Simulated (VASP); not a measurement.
# SnO2 (P4_2/mnm) in VASP: further runs

Runs on SnO2. Level: PBE. Tasks: single point.

Program: VASP 6.6.1. These are calculated values, not measurements. Logs are shortened: lines on timing, memory, paths and dates and some standing lists are left out, and cuts for length are marked.

### Step 1. The cell of the first run

It takes space group P4_2/mnm (No. 136, tetragonal). The conventional cell has a = 4.828 Å, b = 4.828 Å, c = 2.979 Å, α = 90.00°, β = 90.00°, γ = 90.00°. Sn (site symmetry mmm) has 6 O at 1.99 to 2.09 Å within 2.6 Å. O (site symmetry m2m) has 3 Sn at 1.99 to 2.09 Å and 1 O at 2.64 Å within 2.7 Å.

### Step 2. Single point, PBE (strain +0.000 along x and y, -0.080 along z)

INCAR

```
SYSTEM = SnO2
ALGO = Normal
EDIFF = 1E-6
ENCUT = 520
GGA = PE
ISIF = 2
ISMEAR = 0
LASPH = .True.
LCHARG = .True.
LELF = .True.
LREAL = .False.
LVHAR = .True.
LWAVE = .False.
NBANDS = 35
NELM = 80
PREC = Accurate
SIGMA = 0.05
```

KPOINTS

```
k-points
0
Gamma
  6 6 8
  0 0 0
```

POSCAR

```
SnO2
1.0
    4.8277049961      0.0000000000      0.0000000000
    0.0000000000      4.8277049961      0.0000000000
    0.0000000000      0.0000000000      2.9789516654
Sn O
2 4
Direct
    0.0000000000      0.0000000000      0.0000000000
    0.5000000000      0.5000000000      0.5000000000
    0.3066050863      0.3066050863      0.0000000000
    0.1933949137      0.8066050863      0.5000000000
    0.6933949137      0.6933949137      0.0000000000
    0.8066050863      0.1933949137      0.5000000000
```

Potentials or basis: VASP PAW PBE potentials, release 64 (Sn_d, O).

On the command line:

```console
cat potpaw_PBE.64/Sn_d/POTCAR potpaw_PBE.64/O/POTCAR > POTCAR
mpirun -np 1 vasp_std > vasp.out
```

OUTCAR:

```text
SYSTEM = SnO2
   EDIFF = 1E-6
   ENCUT = 520
   GGA = PE
   ISIF = 2
   ISMEAR = 0
   LASPH = .True.
   LREAL = .False.
   NELM = 80
   PREC = Accurate

 ion  position               nearest neighbor table
   1  0.000  0.000  0.000-   4 1.99   6 1.99   4 1.99   6 1.99   5 2.09   3 2.09   2 3.72   2 3.72
                             2 3.72   2 3.72   2 3.72   2 3.72   2 3.72   2 3.72
   2  0.500  0.500  0.500-   3 1.99   5 1.99   3 1.99   5 1.99   4 2.09   6 2.09   1 3.72   1 3.72
                             1 3.72   1 3.72   1 3.72   1 3.72   1 3.72   1 3.72
   3  0.307  0.307  0.000-   2 1.99   2 1.99   1 2.09
   4  0.193  0.807  0.500-   1 1.99   1 1.99   2 2.09
   5  0.693  0.693  0.000-   2 1.99   2 1.99   1 2.09
   6  0.807  0.193  0.500-   1 1.99   1 1.99   2 2.09

  LATTYP: Found a simple tetragonal cell.
 ALAT       =     4.8277049961
 C/A-ratio  =     0.6170533758

  Lattice vectors:

 A1 = (   4.8277049961,   0.0000000000,   0.0000000000)
 A2 = (   0.0000000000,   4.8277049961,   0.0000000000)
 A3 = (   0.0000000000,   0.0000000000,   2.9789516654)

Analysis of symmetry for initial positions (statically):
=====================================================================
 Subroutine PRICEL returns:
 Original cell was already a primitive cell.

 Routine SETGRP: Setting up the symmetry group for a
 simple tetragonal supercell.

 Subroutine GETGRP returns: Found 16 space group operations
 (whereof  8 operations were pure point group operations)
 out of a pool of 16 trial point group operations.

The static configuration has the point symmetry D_2h.
 The point group associated with its full space group is D_4h.

Analysis of symmetry for dynamics (positions and initial velocities):
=====================================================================
 Subroutine PRICEL returns:
 Original cell was already a primitive cell.

 Routine SETGRP: Setting up the symmetry group for a
 simple tetragonal supercell.

 Subroutine GETGRP returns: Found 16 space group operations
 (whereof  8 operations were pure point group operations)
 out of a pool of 16 trial point group operations.

The dynamic configuration has the point symmetry D_2h.
 The point group associated with its full space group is D_4h.

 Subroutine INISYM returns: Found 16 space group operations
 (whereof  8 operations are pure point group operations),
 and found     1 'primitive' translations

----------------------------------------------------------------------------------------

                                     Primitive cell

  volume of cell :      69.4296

  direct lattice vectors                    reciprocal lattice vectors
     4.827704996  0.000000000  0.000000000     0.207137760  0.000000000  0.000000000
     0.000000000  4.827704996  0.000000000     0.000000000  0.207137760  0.000000000
     0.000000000  0.000000000  2.978951665     0.000000000  0.000000000  0.335688562

  length of vectors
     4.827704996  4.827704996  2.978951665     0.207137760  0.207137760  0.335688562

  position of ions in fractional coordinates (direct lattice)
     0.000000000  0.000000000  0.000000000
     0.500000000  0.500000000  0.500000000
     0.306605086  0.306605086  0.000000000
     0.193394914  0.806605086  0.500000000
     0.693394914  0.693394914  0.000000000
     0.806605086  0.193394914  0.500000000

  ion indices of the primitive-cell ions
   primitive index   ion index
                 1           1
                 2           2
                 3           3
                 4           4
                 5           5
                 6           6

----------------------------------------------------------------------------------------

 KPOINTS: k-points

Automatic generation of k-mesh.
 Grid dimensions read from file:
 generate k-points for:    6    6    8

 Generating k-lattice:

  Cartesian coordinates                     Fractional coordinates (reciprocal lattice)
     0.034522960  0.000000000  0.000000000     0.166666667  0.000000000  0.000000000
     0.000000000  0.034522960  0.000000000     0.000000000  0.166666667  0.000000000
     0.000000000  0.000000000  0.041961070     0.000000000  0.000000000  0.125000000

  Length of vectors
     0.034522960  0.034522960  0.041961070

  Shift w.r.t. Gamma in fractional coordinates (k-lattice)
     0.000000000  0.000000000  0.000000000

 Subroutine IBZKPT returns following result:
 ===========================================

 Found     50 irreducible k-points:

 Following reciprocal coordinates:
            Coordinates               Weight
  0.000000  0.000000  0.000000      1.000000
  0.166667  0.000000  0.000000      4.000000
  0.333333  0.000000  0.000000      4.000000
  0.500000  0.000000  0.000000      2.000000
  0.166667  0.166667  0.000000      4.000000
  0.333333  0.166667  0.000000      8.000000
[... 16 lines left out ...]
  0.333333  0.000000  0.250000      8.000000
  0.500000  0.000000  0.250000      4.000000
 [... further k-points ...]
   k-points           NKPTS =     50   k-points in BZ     NKDIM =     50   number of bands    NBANDS=     35
   number of dos      NEDOS =    301   number of ions     NIONS =      6
   total plane-waves  NPLWV =  31104
   dimension x,y,z NGX =    36 NGY =   36 NGZ =   24
   dimension x,y,z NGXF=    72 NGYF=   72 NGZF=   48
   ions per type =               2   4
   NGX,Y,Z   is equivalent  to a cutoff of  12.40, 12.40, 13.39 a.u.
   NGXF,Y,Z  is equivalent  to a cutoff of  24.79, 24.79, 26.79 a.u.
 SYSTEM =  SnO2
   PREC   = accura    normal or accurate (medium, high low for compatibility)
   ISTART =      0    job   : 0-new  1-cont  2-samecut
   ICHARG =      2    charge: 1-file 2-atom 10-const
   ISPIN  =      1    spin polarized calculation?
   LNONCOLLINEAR =      F non collinear calculations
   LSORBIT =      F    spin-orbit coupling
   LASPH  =      T    aspherical Exc in radial PAW
   ENCUT  =  520.0 eV  38.22 Ry    6.18 a.u.   8.98  8.98  5.54*2*pi/ulx,y,z
   NELM   =     80;   NELMIN=  2; NELMDL= -5     # of ELM steps
   EDIFF  = 0.1E-05   stopping-criterion for ELM
   LREAL  =      F    real-space projection
   EDIFFG = 0.1E-04   stopping-criterion for IOM
   NSW    =      0    number of steps for IOM
   IBRION =     -1    ionic relax: 0-MD 1-quasi-New 2-CG
   NFREE  =      0    steps in history (QN), initial steepest desc. (CG)
   ISIF   =      2    stress and relaxation
   ISYM   =      2    0-nonsym 1-usesym 2-fastsym
   POTIM  = 0.5000    time-step for ionic-motion
   TEBEG  =    0.0;   TEEND  =   0.0 temperature during run
   PSTRESS=    0.0 pullay stress
   NELECT =      52.0000    total number of electrons
   NUPDOWN=      -1.0000    fix difference up-down
   EMIN   =  10.00;   EMAX   =-10.00  energy-range for DOS
   EFERMI =   0.00;   METHOD = LEGACY
   ISMEAR =     0;   SIGMA  =   0.05  broadening in eV -4-tet -1-fermi 0-gaus
   EFERMI_NEDOS =   21; number of points for ismear=-14 and -15
   IALGO  =     38    algorithm
   IMIX   =      4    mixing-type and parameters
     AMIX     =   0.40;   BMIX     =  1.00
     AMIX_MAG =   1.60;   BMIX_MAG =  1.00
  volume/ion in A,a.u.               =      11.57        78.09
  Fermi-wavevector in a.u.,A,eV,Ry     =   1.486715  2.809483 30.073239  2.210321
  Thomas-Fermi vector in A             =   2.599966
   LORBIT       =      0    0 simple, 1 ext, 2 COOP (PROOUT), +10 PAW based schemes
   GGA     = PE    functional components
   LHFCALC =     F    Hartree Fock is set to
   AEXX    =    0.0000 exact exchange contribution
   IVDW    =     0    specifies the selected vdW correction
   LEPSILON=     F    determine dielectric tensor
   LRPA    =     F    only Hartree local field effects (RPA)
 non-spin polarized calculation
 Gauss-broadening in eV      SIGMA  =   0.05
  energy-cutoff  :      520.00
  volume of cell :       69.43
 maximum number of plane-waves:      1892
 NGX is ok and might be reduce to    36

 number of electron      51.9999983 magnetization

 Free energy of the ion-electron system (eV)
  ---------------------------------------------------
  ext. energy  EPLUGINS =         0.00000000
  ---------------------------------------------------
  free energy    TOTEN  =       -36.53264206 eV

  energy without entropy =      -36.53264206  energy(sigma->0) =      -36.53264206

 E-fermi :   6.6595     XC(G=0): -11.3753

 val. band max:        6.4415908118   @ k =   0.0000   0.0000   0.0000
 cond. band min:       8.3583285191   @ k =   0.0000   0.0000   0.0000
 fundamental gap:      1.9167377073
 Fermi energy:         6.6594847417

 k-point     1 :       0.0000    0.0000    0.0000
  band No.  band energies     occupation
      1     -14.8187      2.00000
      2     -14.1725      2.00000
      3     -13.5347      2.00000
      4     -13.4884      2.00000
      5     -13.4884      2.00000
      6     -13.3425      2.00000
[... 27 lines left out ...]
     34      18.5740      0.00000
     35      19.1247      0.00000

 k-point     2 :       0.1667    0.0000    0.0000
  band No.  band energies     occupation
      1     -14.7797      2.00000
      2     -14.2109      2.00000
      3     -13.5317      2.00000
      4     -13.4869      2.00000
      5     -13.4869      2.00000
      6     -13.3585      2.00000
[... 27 lines left out ...]
     34      18.8230      0.00000
     35      19.1233      0.00000

 k-point     3 :       0.3333    0.0000    0.0000
  band No.  band energies     occupation
      1     -14.6682      2.00000
      2     -14.3309      2.00000
      3     -13.5211      2.00000
      4     -13.4838      2.00000
      5     -13.4837      2.00000
      6     -13.4434      2.00000
[... 27 lines left out ...]
     34      19.0693      0.00000
     35      19.5331      0.00000
[... 723 lines left out ...]
 k-point    23 :       0.3333    0.0000    0.2500
  band No.  band energies     occupation
      1     -14.4566      2.00000
      2     -14.3572      2.00000
      3     -14.0298      2.00000
      4     -13.7475      2.00000
      5     -13.3779      2.00000
      6     -13.3636      2.00000
[... 27 lines left out ...]
     34      18.8005      0.00000
     35      19.1586      0.00000

 k-point    24 :       0.5000    0.0000    0.2500
  band No.  band energies     occupation
      1     -14.4278      2.00000
      2     -14.4278      2.00000
      3     -13.8792      2.00000
      4     -13.8792      2.00000
      5     -13.3739      2.00000
      6     -13.3739      2.00000
[... 27 lines left out ...]
     34      18.9111      0.00000
     35      19.5039      0.00000

 [... further k-points ...]

------------------------ aborting loop because EDIFF is reached ----------------------------------------

  FORCE on cell =-STRESS in cart. coord.  units (eV):
  Direction    XX          YY          ZZ          XY          YZ          ZX
  --------------------------------------------------------------------------------------
  -------------------------------------------------------------------------------------
  Total        6.3747378      6.3747378     19.2113172      0.0000000      0.0000000      0.0000000
  in kB      147.1051935    147.1051935    443.3256111      0.0000000      0.0000000      0.0000000
  external PRESSURE =     245.8453327 kB  Pullay stress =       0.0000000 kB

 VOLUME and BASIS-vectors are now :
 -----------------------------------------------------------------------------
  energy-cutoff  :      520.00
  volume of cell :       69.43
      direct lattice vectors                 reciprocal lattice vectors
     4.827704996  0.000000000  0.000000000     0.207137760  0.000000000  0.000000000
     0.000000000  4.827704996  0.000000000     0.000000000  0.207137760  0.000000000
     0.000000000  0.000000000  2.978951665     0.000000000  0.000000000  0.335688562

 POSITION                                       TOTAL-FORCE (eV/Angst)
 -----------------------------------------------------------------------------------
      0.00000      0.00000      0.00000        -0.000000      0.000000     -0.000000
      2.41385      2.41385      1.48948        -0.000000      0.000000     -0.000000
      1.48020      1.48020      0.00000        -0.643132     -0.643132      0.000000
      0.93365      3.89405      1.48948         0.643132     -0.643132     -0.000000
      3.34751      3.34751      0.00000         0.643132      0.643132     -0.000000
      3.89405      0.93365      1.48948        -0.643132      0.643132     -0.000000
 -----------------------------------------------------------------------------------
    total drift:                                0.000000      0.000000      0.000000

  FREE ENERGIE OF THE ION-ELECTRON SYSTEM (eV)
  ---------------------------------------------------
  free  energy   TOTEN  =       -36.5326420602 eV

  energy  without entropy=      -36.5326420602  energy(sigma->0) =      -36.53264206
```

Run time: 76 s. Hardware: 1 thread of Intel Xeon 8481C, shared host; peak memory 0.23 GiB.

Results:

```yaml
Free_energy: -36.5326 eV
Pressure: 24.6 GPa
Largest_force: 0.910 eV/Å
Band_gap_on_the_k_mesh: 1.92 eV
```

Forces on the atoms (eV/Å):
```
Sn   0.000  0.000  0.000
Sn   0.000  0.000  0.000
O   -0.643 -0.643  0.000
O    0.643 -0.643  0.000
O    0.643  0.643  0.000
O   -0.643  0.643  0.000
```

Caveat: the cell differs from its parent crystal (strain +0.000 along x and y, -0.080 along z); the stress differs along the axes, from 15 to 44 GPa; spin-orbit coupling is left out, which moves the levels of the heavy elements.

### Step 3. Single point, PBE (strain -0.040 along x and y, +0.000 along z)

INCAR

```
SYSTEM = SnO2
PREC = Accurate ; ENCUT = 520
EDIFF = 1E-6 ; ISMEAR = 0
SIGMA = 0.05 ; LREAL = .False.
LASPH = .True. ; NELM = 60
ALGO = Normal ; ISIF = 2
LWAVE = .False. ; LCHARG = .True.
GGA = PE ; LELF = .True.
LVHAR = .True. ; NBANDS = 35
```

KPOINTS

```
Automatic mesh
0
Gamma
  6 6 8
  0 0 0
```

POSCAR: that of step 2 with these lines changed.

```diff
@@ -2,5 +2,5 @@
 1.0
-    4.8277049961      0.0000000000      0.0000000000
-    0.0000000000      4.8277049961      0.0000000000
-    0.0000000000      0.0000000000      2.9789516654
+    4.6345967963      0.0000000000      0.0000000000
+    0.0000000000      4.6345967963      0.0000000000
+    0.0000000000      0.0000000000      3.2379909406
 Sn O
```

Potentials or basis: VASP PAW PBE potentials, release 64 (Sn_d, O).

On the command line:

```console
cat potpaw_PBE.64/Sn_d/POTCAR potpaw_PBE.64/O/POTCAR > POTCAR
mpirun -np 1 vasp_std > vasp.out
```

Wall time 74 s (1 thread of Intel Xeon 8481C, shared host); peak memory 0.23 GiB.

Results (log left out):

- Free energy: -36.9767 eV
- Pressure: 17.1 GPa
- Largest force: 0.076 eV/Å
- Band gap on the k mesh: 1.48 eV

Forces on the atoms (eV/Å):
```
Sn   0.000  0.000  0.000
Sn   0.000  0.000  0.000
O   -0.054 -0.054  0.000
O    0.054 -0.054  0.000
O    0.054  0.054  0.000
O   -0.054  0.054  0.000
```

Stress tensor (GPa, compression positive):
```
18.54  0.00  0.00
 0.00 18.54  0.00
 0.00  0.00 14.24
```

Levels at points of the mesh, in eV from the valence-band top:
| k point | band 23 | band 24 | band 25 | band 26 | band 27 | band 28 | band 29 | band 30 |
| --- | --- | --- | --- | --- | --- | --- | --- | --- |
| (0.00, 0.00, 0.00) | -1.29 | -0.75 | -0.75 | 0.00 | 1.48 | 6.08 | 6.23 | 6.23 |
| (0.50, 0.00, 0.00) | -1.24 | -1.24 | -0.61 | -0.61 | 4.71 | 4.71 | 7.00 | 7.00 |
| (0.50, 0.50, 0.00) | -1.39 | -1.39 | -0.84 | -0.84 | 5.04 | 5.04 | 7.58 | 7.58 |
| (0.00, 0.00, 0.50) | -1.74 | -1.74 | -1.28 | -1.28 | 6.50 | 6.50 | 10.07 | 10.07 |
| (0.50, 0.00, 0.50) | -1.11 | -1.11 | -0.57 | -0.57 | 6.84 | 6.84 | 8.50 | 8.50 |
| (0.50, 0.50, 0.50) | -0.94 | -0.94 | -0.80 | -0.80 | 5.22 | 5.22 | 9.06 | 9.06 |

Caveat: the cell differs from its parent crystal (strain -0.040 along x and y, +0.000 along z); the cell stands under pressure; spin-orbit coupling is left out, which moves the levels of the heavy elements.

(Part 1 of 2 ends here.)
